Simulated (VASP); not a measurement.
# CaSe (P6_3/mmc) in VASP: a series of runs

The runs below take CaSe through single point, with r2SCAN.

Everything below comes from runs of VASP 6.6.1. Logs are shortened: lines on timing, memory, paths and dates and some standing lists are left out, and cuts for length are marked.

### 1 The cell of the first run

The structure is hexagonal, space group P6_3/mmc (No. 194). The conventional cell has a = 4.981 Å, b = 4.981 Å, c = 5.846 Å, α = 90.00°, β = 90.00°, γ = 120.00°. Within 3.8 Å of Ca (site symmetry -6m2) lie 5 Se at 2.88 to 2.92 Å. Se (site symmetry -6m2) has 5 Ca at 2.88 to 2.92 Å within 3.8 Å.

### 2 Single point, r2SCAN (strain -0.5%)

File POSCAR:

```
CaSe
1.0
    4.9805686882      0.0000000000      0.0000000000
   -2.4902843441      4.3132990093      0.0000000000
    0.0000000000      0.0000000000      5.8463536143
Ca Se
2 2
Direct
    0.3333333333      0.6666666667     -0.0625000000
    0.6666666667      0.3333333333      0.4375000000
    0.3333333333      0.6666666667      0.4375000000
    0.6666666667      0.3333333333      0.9375000000
```

File INCAR.step1:

```
SYSTEM = CaSe
ALGO     = Normal         ! electronic algorithm
EDIFF    = 1E-4           ! SCF threshold, eV
ENCUT    = 520            ! plane-wave cutoff, eV
GGA      = PE             ! functional
ISMEAR   = 0              ! smearing method
LASPH    = .TRUE.         ! aspherical terms in the spheres
LCHARG   = .FALSE.        ! write CHGCAR
LREAL    = .FALSE.        ! projectors in reciprocal space
LWAVE    = .TRUE.         ! write WAVECAR
NBANDS   = 24             ! bands
NELM     = 60             ! most SCF steps
PREC     = Accurate       ! precision mode
SIGMA    = 0.01           ! smearing width, eV
```

File INCAR.step2:

```
SYSTEM = CaSe
ALGO     = Normal         ! electronic algorithm
EDIFF    = 1E-6           ! SCF threshold, eV
ENCUT    = 520            ! plane-wave cutoff, eV
ISIF     = 2              ! what is computed and relaxed
ISMEAR   = 0              ! smearing method
ISTART   = 1            
LASPH    = .TRUE.         ! aspherical terms in the spheres
LCHARG   = .TRUE.         ! write CHGCAR
LELF     = .TRUE.         ! ELF
LMIXTAU  = .TRUE.       
LREAL    = .FALSE.        ! projectors in reciprocal space
LVHAR    = .TRUE.       
LWAVE    = .FALSE.        ! write WAVECAR
METAGGA  = R2SCAN         ! meta-GGA
NBANDS   = 24             ! bands
NELM     = 60             ! most SCF steps
PREC     = Accurate       ! precision mode
SIGMA    = 0.01           ! smearing width, eV
```

File KPOINTS:

```
k-points
0
G
  6 6 4
  0 0 0
```

Potentials or basis: VASP PAW PBE potentials, release 64 (Ca_sv, Se).

On the command line:

```console
$ cat potpaw_PBE.64/Ca_sv/POTCAR potpaw_PBE.64/Se/POTCAR > POTCAR
$ cp INCAR.step1 INCAR
$ mpirun -np 1 vasp_std > vasp.out
$ cp INCAR.step2 INCAR
$ mpirun -np 1 vasp_std > vasp.out
```

OUTCAR:

```text
SYSTEM = CaSe
   EDIFF = 1E-6
   ENCUT = 520
   ISIF = 2
   ISMEAR = 0
   ISTART = 1
   LASPH = .TRUE.
   LREAL = .FALSE.
   METAGGA = R2SCAN
   NELM = 60
   PREC = Accurate

 ion  position               nearest neighbor table
   1  0.333  0.667  0.938-   4 2.88   4 2.88   4 2.88   3 2.92   3 2.92
   2  0.667  0.333  0.438-   3 2.88   3 2.88   3 2.88   4 2.92   4 2.92
   3  0.333  0.667  0.438-   2 2.88   2 2.88   2 2.88   1 2.92   1 2.92
   4  0.667  0.333  0.938-   1 2.88   1 2.88   1 2.88   2 2.92   2 2.92

  LATTYP: Found a hexagonal cell.
 ALAT       =     4.9805686882
 C/A-ratio  =     1.1738325441

  Lattice vectors:

 A1 = (   4.9805686882,   0.0000000000,   0.0000000000)
 A2 = (  -2.4902843441,   4.3132990093,   0.0000000000)
 A3 = (   0.0000000000,   0.0000000000,   5.8463536143)

Analysis of symmetry for initial positions (statically):
=====================================================================
 Subroutine PRICEL returns:
 Original cell was already a primitive cell.

 Routine SETGRP: Setting up the symmetry group for a
 hexagonal supercell.

 Subroutine GETGRP returns: Found 24 space group operations
 (whereof  6 operations were pure point group operations)
 out of a pool of 24 trial point group operations.

The static configuration has the point symmetry C_3v.
 The point group associated with its full space group is D_6h.

Analysis of symmetry for dynamics (positions and initial velocities):
=====================================================================
 Subroutine PRICEL returns:
 Original cell was already a primitive cell.

 Routine SETGRP: Setting up the symmetry group for a
 hexagonal supercell.

 Subroutine GETGRP returns: Found 24 space group operations
 (whereof  6 operations were pure point group operations)
 out of a pool of 24 trial point group operations.

The dynamic configuration has the point symmetry C_3v.
 The point group associated with its full space group is D_6h.

 Subroutine INISYM returns: Found 24 space group operations
 (whereof  6 operations are pure point group operations),
 and found     1 'primitive' translations

----------------------------------------------------------------------------------------

                                     Primitive cell

  volume of cell :     125.5954

  direct lattice vectors                    reciprocal lattice vectors
     4.980568688  0.000000000  0.000000000     0.200780285  0.115920552  0.000000000
    -2.490284344  4.313299009  0.000000000     0.000000000  0.231841103  0.000000000
     0.000000000  0.000000000  5.846353614     0.000000000  0.000000000  0.171046787

  length of vectors
     4.980568688  4.980568688  5.846353614     0.231841103  0.231841103  0.171046787

  position of ions in fractional coordinates (direct lattice)
     0.333333333  0.666666667  0.937500000
     0.666666667  0.333333333  0.437500000
     0.333333333  0.666666667  0.437500000
     0.666666667  0.333333333  0.937500000

  ion indices of the primitive-cell ions
   primitive index   ion index
                 1           1
                 2           2
                 3           3
                 4           4

----------------------------------------------------------------------------------------

 KPOINTS: k-points

Automatic generation of k-mesh.
 Grid dimensions read from file:
 generate k-points for:    6    6    4

 Generating k-lattice:

  Cartesian coordinates                     Fractional coordinates (reciprocal lattice)
     0.033463381  0.019320092  0.000000000     0.166666667 -0.000000000  0.000000000
     0.000000000  0.038640184  0.000000000     0.000000000  0.166666667  0.000000000
     0.000000000  0.000000000  0.042761697     0.000000000  0.000000000  0.250000000

  Length of vectors
     0.038640184  0.038640184  0.042761697

  Shift w.r.t. Gamma in fractional coordinates (k-lattice)
     0.000000000  0.000000000  0.000000000

 Subroutine IBZKPT returns following result:
 ===========================================

 Found     21 irreducible k-points:

[... 52 lines left out ...]
     23       6.7417      0.00000
     24       7.1391      0.00000

 k-point     4 :       0.5000    0.0000    0.0000
  band No.  band energies     occupation
      1     -40.3976      2.00000
      2     -40.3946      2.00000
      3     -20.5917      2.00000
      4     -20.5809      2.00000
      5     -20.5721      2.00000
      6     -20.5430      2.00000
[... 16 lines left out ...]
     23       6.9838      0.00000
     24       7.1019      0.00000

 k-point     5 :       0.1667    0.1667    0.0000
  band No.  band energies     occupation
      1     -40.3993      2.00000
      2     -40.3933      2.00000
      3     -20.5827      2.00000
      4     -20.5796      2.00000
      5     -20.5599      2.00000
      6     -20.5565      2.00000
[... 16 lines left out ...]
     23       6.8460      0.00000
     24       6.8852      0.00000

 k-point     6 :       0.3333    0.1667    0.0000
  band No.  band energies     occupation
      1     -40.3977      2.00000
      2     -40.3946      2.00000
      3     -20.5886      2.00000
      4     -20.5829      2.00000
      5     -20.5722      2.00000
      6     -20.5430      2.00000
[... 16 lines left out ...]
     23       7.0191      0.00000
     24       7.0482      0.00000
[... 298 lines left out ...]
 k-point    18 :       0.5000    0.0000    0.5000
  band No.  band energies     occupation
      1     -40.3961      2.00000
      2     -40.3961      2.00000
      3     -20.6109      2.00000
      4     -20.6109      2.00000
      5     -20.5608      2.00000
      6     -20.5608      2.00000
[... 16 lines left out ...]
     23       6.9040      0.00000
     24       6.9040      0.00000

 k-point    19 :       0.1667    0.1667    0.5000
  band No.  band energies     occupation
      1     -40.3963      2.00000
      2     -40.3963      2.00000
      3     -20.5953      2.00000
      4     -20.5953      2.00000
      5     -20.5600      2.00000
      6     -20.5600      2.00000
[... 16 lines left out ...]
     23       6.9695      0.00000
     24       6.9695      0.00000

 k-point    20 :       0.3333    0.1667    0.5000
  band No.  band energies     occupation
      1     -40.3961      2.00000
      2     -40.3961      2.00000
      3     -20.6095      2.00000
      4     -20.6095      2.00000
      5     -20.5628      2.00000
      6     -20.5628      2.00000
[... 16 lines left out ...]
     23       7.1221      0.00000
     24       7.1221      0.00000

 k-point    21 :       0.3333    0.3333    0.5000
  band No.  band energies     occupation
      1     -40.3961      2.00000
      2     -40.3961      2.00000
      3     -20.6127      2.00000
      4     -20.6127      2.00000
      5     -20.5654      2.00000
      6     -20.5654      2.00000
[... 16 lines left out ...]
     23       7.2268      0.00000
     24       7.2268      0.00000

------------------------ aborting loop because EDIFF is reached ----------------------------------------

  FORCE on cell =-STRESS in cart. coord.  units (eV):
  Direction    XX          YY          ZZ          XY          YZ          ZX
  --------------------------------------------------------------------------------------
  -------------------------------------------------------------------------------------
  Total        0.6200835      0.6200835      0.7378755      0.0000000     -0.0000000      0.0000000
  in kB        7.9101944      7.9101944      9.4128276      0.0000000     -0.0000000      0.0000000
  external PRESSURE =       8.4110721 kB  Pullay stress =       0.0000000 kB

 VOLUME and BASIS-vectors are now :
 -----------------------------------------------------------------------------
  energy-cutoff  :      520.00
  volume of cell :      125.60
      direct lattice vectors                 reciprocal lattice vectors
     4.980568688  0.000000000  0.000000000     0.200780285  0.115920552  0.000000000
    -2.490284344  4.313299009  0.000000000     0.000000000  0.231841103  0.000000000
     0.000000000  0.000000000  5.846353614     0.000000000  0.000000000  0.171046787

 POSITION                                       TOTAL-FORCE (eV/Angst)
 -----------------------------------------------------------------------------------
     -0.00000      2.87553      5.48096        -0.000000     -0.000000     -0.000000
      2.49028      1.43777      2.55778         0.000000      0.000000     -0.000000
     -0.00000      2.87553      2.55778         0.000000     -0.000000      0.000000
      2.49028      1.43777      5.48096        -0.000000     -0.000000      0.000000
 -----------------------------------------------------------------------------------
    total drift:                               -0.000000      0.000000      0.000000

  FREE ENERGIE OF THE ION-ELECTRON SYSTEM (eV)
  ---------------------------------------------------
  free  energy   TOTEN  =       -51.3569696189 eV

  energy  without entropy=      -51.3569696189  energy(sigma->0) =      -51.35696962
```

It took 2.8 min on 1 thread of AMD EPYC 9R45 (Zen 5), shared host; peak memory 0.28 GiB.

What came out:

```yaml
Free_energy: -51.3570 eV
Pressure: 0.8 GPa
Band_gap_on_the_k_mesh: 2.86 eV (least direct gap 3.07 eV)
```

Levels at points of the mesh, in eV from the valence-band top:
```tsv
k point	band 14	band 15	band 16	band 17	band 18	band 19
(0.00, 0.00, 0.00)	-1.10	-1.10	0.00	3.07	4.09	4.09
(0.50, 0.00, 0.00)	-1.47	-1.02	-0.53	3.53	3.69	4.16
(0.00, 0.00, 0.50)	-1.44	-1.44	-1.44	4.25	4.25	5.58
(0.50, 0.00, 0.50)	-1.26	-1.09	-1.09	4.03	4.03	5.23
```

Caveat: the cell differs from its parent crystal (strain -0.5%); the structure was generated, so it needn't be the stable form of CaSe; the PAW data sets were made with another functional, which shifts forces and pressure a little. A k mesh can miss the band edges.

### 3 Single point, r2SCAN

This run uses another cell than the first one, of 31.87 Å³/atom.

File POSCAR:

```
CaSe
1.0
    5.0055966716      0.0000000000      0.0000000000
   -2.5027983358      4.3349738787      0.0000000000
    0.0000000000      0.0000000000      5.8757322757
Ca Se
2 2
Direct
    0.3333333333      0.6666666667     -0.0624992795
    0.6666666667      0.3333333333      0.4375007205
    0.3333333333      0.6666666667      0.4374992795
    0.6666666667      0.3333333333      0.9374992795
```

File INCAR.step1:

```
ALGO = Normal ; EDIFF = 1E-4
ENCUT = 520 ; GGA = PE
ISMEAR = 0 ; LASPH = True
LCHARG = False ; LREAL = False
LWAVE = True ; NBANDS = 24
NELM = 60 ; PREC = Accurate
SIGMA = 0.01
```

File INCAR.step2:

```
ALGO = Normal ; EDIFF = 1E-6
ENCUT = 520 ; ISIF = 2
ISMEAR = 0 ; ISTART = 1
LASPH = True ; LCHARG = False
LMIXTAU = True ; LREAL = False
LWAVE = False ; METAGGA = R2SCAN
NBANDS = 24 ; NELM = 60
PREC = Accurate ; SIGMA = 0.01
```

File KPOINTS:

```
k-points
0
Gamma
  6 6 4
```

Potentials or basis: VASP PAW PBE potentials, release 64 (Ca_sv, Se).

On the command line:

```console
$ cat potpaw_PBE.64/Ca_sv/POTCAR potpaw_PBE.64/Se/POTCAR > POTCAR
$ cp INCAR.step1 INCAR
$ mpirun -np 1 vasp_std > vasp.out
$ cp INCAR.step2 INCAR
$ mpirun -np 1 vasp_std > vasp.out
```

It took 2.8 min on 1 thread of AMD EPYC 9R45 (Zen 5), shared host; peak memory 0.28 GiB.

The run converged. Its results:

```
Free energy            : -51.3634 eV
Pressure               : 0.2 GPa
Band gap on the k mesh : 2.89 eV (least direct gap 3.04 eV)
```

Levels at points of the mesh, in eV from the valence-band top:
| k point | band 12 | band 13 | band 14 | band 15 | band 16 | band 17 | band 18 | band 19 | band 20 | band 21 |
| --- | --- | --- | --- | --- | --- | --- | --- | --- | --- | --- |
| (0.00, 0.00, 0.00) | -1.57 | -1.57 | -1.07 | -1.07 | 0.00 | 3.04 | 4.09 | 4.09 | 4.94 | 5.55 |
| (0.50, 0.00, 0.00) | -1.64 | -1.59 | -1.44 | -0.99 | -0.52 | 3.54 | 3.70 | 4.16 | 5.11 | 5.13 |
| (0.00, 0.00, 0.50) | -1.93 | -1.40 | -1.40 | -1.40 | -1.40 | 4.23 | 4.23 | 5.56 | 5.56 | 5.56 |
| (0.50, 0.00, 0.50) | -2.66 | -1.24 | -1.24 | -1.06 | -1.06 | 4.04 | 4.04 | 5.22 | 5.22 | 5.81 |

Caveat: the structure was generated, so it needn't be the stable form of CaSe; the PAW data sets were made with another functional, which shifts forces and pressure a little. A k mesh can miss the band edges.

### 4 Single point, r2SCAN (uniaxial z strain +2.5%)

File POSCAR:

```
CaSe
1.0
    5.0055966716      0.0000000000      0.0000000000
   -2.5027983358      4.3349738787      0.0000000000
    0.0000000000      0.0000000000      6.0226255826
Ca Se
2 2
Direct
    0.3333333333      0.6666666667     -0.0625000000
    0.6666666667      0.3333333333      0.4375000000
    0.3333333333      0.6666666667      0.4375000000
    0.6666666667      0.3333333333      0.9375000000
```

File INCAR.step1:

```
  PREC = Accurate
  ENCUT = 520
  ISMEAR = 0
  SIGMA = 0.01
  LREAL = False
  LASPH = True
  NELM = 100
  NBANDS = 24
  GGA = PE
  ALGO = Normal
  EDIFF = 1E-4
  LWAVE = True
  LCHARG = False
```

File INCAR.step2:

```
  PREC = Accurate
  ENCUT = 520
  EDIFF = 1E-6
  ISMEAR = 0
  SIGMA = 0.01
  LREAL = False
  LASPH = True
  NELM = 100
  ALGO = Normal
  ISIF = 2
  LWAVE = False
  LCHARG = False
  METAGGA = R2SCAN
  LMIXTAU = True
  NBANDS = 24
  ISTART = 1
```

File KPOINTS:

```
Automatic mesh
0
Gamma
  6 6 4
```

On the command line:

```console
$ cat potpaw_PBE.64/Ca_sv/POTCAR potpaw_PBE.64/Se/POTCAR > POTCAR
$ cp INCAR.step1 INCAR
$ mpirun -np 1 vasp_std > vasp.out
$ cp INCAR.step2 INCAR
$ mpirun -np 1 vasp_std > vasp.out
```

Wall time 3.2 min (1 thread of AMD EPYC 9R45 (Zen 5), shared host); peak memory 0.28 GiB.

It converged, with:

| Property | Result |
| --- | --- |
| Free energy | -51.3444 eV |
| Pressure | -0.8 GPa |
| Band gap on the k mesh | 2.93 eV (least direct gap 3.02 eV) |

Stress tensor (GPa, compression positive):
```
-0.20  0.00  0.00
 0.00 -0.20  0.00
 0.00  0.00 -2.07
```

Levels at points of the mesh, in eV from the valence-band top:
```tsv
k point	band 14	band 15	band 16	band 17	band 18	band 19
(0.00, 0.00, 0.00)	-1.05	-1.05	0.00	3.02	4.14	4.14
(0.50, 0.00, 0.00)	-1.44	-0.98	-0.52	3.60	3.73	4.17
(0.00, 0.00, 0.50)	-1.34	-1.34	-1.34	4.24	4.24	5.48
(0.50, 0.00, 0.50)	-1.17	-1.01	-1.01	4.01	4.01	5.15
```

Caveat: the cell differs from its parent crystal (uniaxial z strain +2.5%); the structure was generated, so it needn't be the stable form of CaSe; the PAW data sets were made with another functional, which shifts forces and pressure a little.

### 5 Single point, r2SCAN (epitaxial xy strain +2.5%)

File POSCAR:

```
CaSe
1.0
    5.1307365884      0.0000000000      0.0000000000
   -2.5653682942      4.4433482256      0.0000000000
    0.0000000000      0.0000000000      5.8325897322
Ca Se
2 2
Direct
    0.3333333333      0.6666666667     -0.0625000000
    0.6666666667      0.3333333333      0.4375000000
    0.3333333333      0.6666666667      0.4375000000
    0.6666666667      0.3333333333      0.9375000000
```

File INCAR.step1:

```
ALGO = Normal
EDIFF = 1E-4
ENCUT = 520
GGA = PE
ISMEAR = 0
LASPH = T
LCHARG = F
LREAL = F
LWAVE = T
NBANDS = 24
NELM = 80
PREC = Accurate
SIGMA = 0.01
```

File INCAR.step2:

```
ALGO = Normal
EDIFF = 1E-7
ENCUT = 520
ISIF = 2
ISMEAR = 0
ISTART = 1
LASPH = T
LCHARG = T
LELF = T
LMIXTAU = T
LREAL = F
LVHAR = T
LWAVE = F
METAGGA = R2SCAN
NBANDS = 24
NELM = 80
PREC = Accurate
SIGMA = 0.01
```

File KPOINTS:

```
k-points
0
Gamma
  6 6 4
```

On the command line:

```console
$ cat potpaw_PBE.64/Ca_sv/POTCAR potpaw_PBE.64/Se/POTCAR > POTCAR
$ cp INCAR.step1 INCAR
$ mpirun -np 1 vasp_std > vasp.out
$ cp INCAR.step2 INCAR
$ mpirun -np 1 vasp_std > vasp.out
```

Run time: 3.1 min. Hardware: 1 thread of AMD EPYC 9R45 (Zen 5), shared host; peak memory 0.29 GiB.

It converged, with:

* Free energy: -51.3272 eV
* Pressure: -1.2 GPa
* Band gap on the k mesh: 2.92 eV

Stress tensor (GPa, compression positive):
```
-1.86  0.00  0.00
 0.00 -1.86  0.00
 0.00  0.00  0.23
```

Levels at points of the mesh, in eV from the valence-band top:
```tsv
k point	band 13	band 14	band 15	band 16	band 17	band 18	band 19	band 20
(0.00, 0.00, 0.00)	-1.50	-0.94	-0.94	0.00	2.92	4.07	4.07	5.06
(0.50, 0.00, 0.00)	-1.47	-1.31	-0.91	-0.44	3.57	3.70	4.14	5.05
(0.00, 0.00, 0.50)	-1.31	-1.31	-1.31	-1.31	4.10	4.10	5.54	5.54
(0.50, 0.00, 0.50)	-1.19	-1.19	-0.99	-0.99	4.07	4.07	5.22	5.22
```

Caveat: the cell differs from its parent crystal (epitaxial xy strain +2.5%); the structure was generated, so it needn't be the stable form of CaSe; the PAW data sets were made with another functional, which shifts forces and pressure a little. A k mesh can miss the band edges.

### 6 The runs side by side

```csv
cell,gap on the mesh (eV),pressure (GPa)
"a = 4.981, b = 4.981, c = 5.846 Å, angles 90.0, 90.0, 120.0°, 4 atoms",2.86,0.8
"a = 5.006, b = 5.006, c = 5.876 Å, angles 90.0, 90.0, 120.0°, 4 atoms",2.89,0.2
"a = 5.006, b = 5.006, c = 6.023 Å, angles 90.0, 90.0, 120.0°, 4 atoms",2.93,-0.8
"a = 5.131, b = 5.131, c = 5.833 Å, angles 90.0, 90.0, 120.0°, 4 atoms",2.92,-1.2
```

Alike in all rows: task single point; level r2SCAN; potentials or basis VASP PAW PBE potentials, release 64 (Ca_sv, Se); no spin polarisation; k mesh 6 × 6 × 4; cutoff (eV) 520; smearing gaussian 0.01 eV.

Caveats: the structure was generated, so it needn't be the stable form of CaSe; the PAW data sets were made with another functional, which shifts forces and pressure a little.

Total energies depend on the potentials used, so only differences within one code and one set of settings carry meaning.
